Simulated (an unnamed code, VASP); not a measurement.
# TiAl: VASP beside the unnamed code

Contents of INCAR:

```
  ALGO = Fast
  EDIFF = 1E-6
  ENCUT = 520
  GGA = CA
  ISIF = 2
  ISMEAR = 0
  LASPH = True
  LCHARG = False
  LREAL = False
  LWAVE = False
  NBANDS = 14
  NELM = 60
  PREC = Accurate
  SIGMA = 0.15
```

File KPOINTS:

```
k-points
0
Gamma
  16 16 16
```

The input POSCAR:

```
TiAl
1.0
    3.2421308096      0.0000000000      0.0000000000
    0.0000000000      3.2421308096      0.0000000000
    0.0000000000      0.0000000000      2.9007344354
Ti Al
1 1
Direct
    0.0000000000      0.0000000000      0.0000000000
    0.5000000000      0.5000000000      0.5000000000
```

Input for the unnamed code:

```yaml
crystal:
  lattice:
    - [3.2421308096, 0.0, 0.0]
    - [0.0, 3.2421308096, 0.0]
    - [0.0, 0.0, 2.9007344354]
  atoms:
    - { symbol: Ti, position: [0.0, 0.0, 0.0] }
    - { symbol: Al, position: [0.5, 0.5, 0.5] }
basis:
  ecutwfc: 520.0
kpoints:
  mp_grid: { grid: [16, 16, 16] }
hamiltonian:
  xc: lda
  pseudopotentials: { kind: paw, paw: { folder: soft_1 } }
scf:
  occupations: { method: gaussian, width: 0.15 }
output:
  forces: true
  stress: true
  eigenvalues: true
```

Alike in both runs: task single point; functional LDA; k mesh 16 × 16 × 16; occupations gaussian, width 0.15 eV; no spin polarisation.

```csv
,VASP,unnamed code
version,VASP 6.6.1,unnamed code
potentials or method,"VASP PAW LDA potentials, release 64 (Ti_sv, Al)","scalar-relativistic, plane waves, PAW"
plane-wave cutoff (eV),520,520
valence electrons in the cell,15,15
```

|  | VASP | unnamed code | unnamed code less VASP |
| --- | --- | --- | --- |
| gap on the k mesh at the Fermi level (eV) | none | none | - |
| pressure (GPa) | 0.6 | 0.5 | -0.17 |
| traceless stress, the component that is largest in VASP (GPa) | -1.02 | -1.00 | +0.019 |

The unnamed code warns that its potentials were made for another functional, while VASP's fit it. LDA's correlation is that of Perdew and Zunger in VASP and of Perdew and Wang (1992) in the unnamed code. A gap of «none» marks a metal or a gap that the smearing closes.

Time and hardware:

- unnamed code: 4.1 s of wall time on 1 thread of an AMD EPYC 9R45 (Zen 5), started by `dft run input.yaml --threads 1 --pin off --max-ram 2048MiB --backend cpu --events-out ev --progress --plain --runs-dir out`.

Each run was timed once on a shared host, so it is rough. A time includes anything else that the run computed. The unnamed code was a development build.
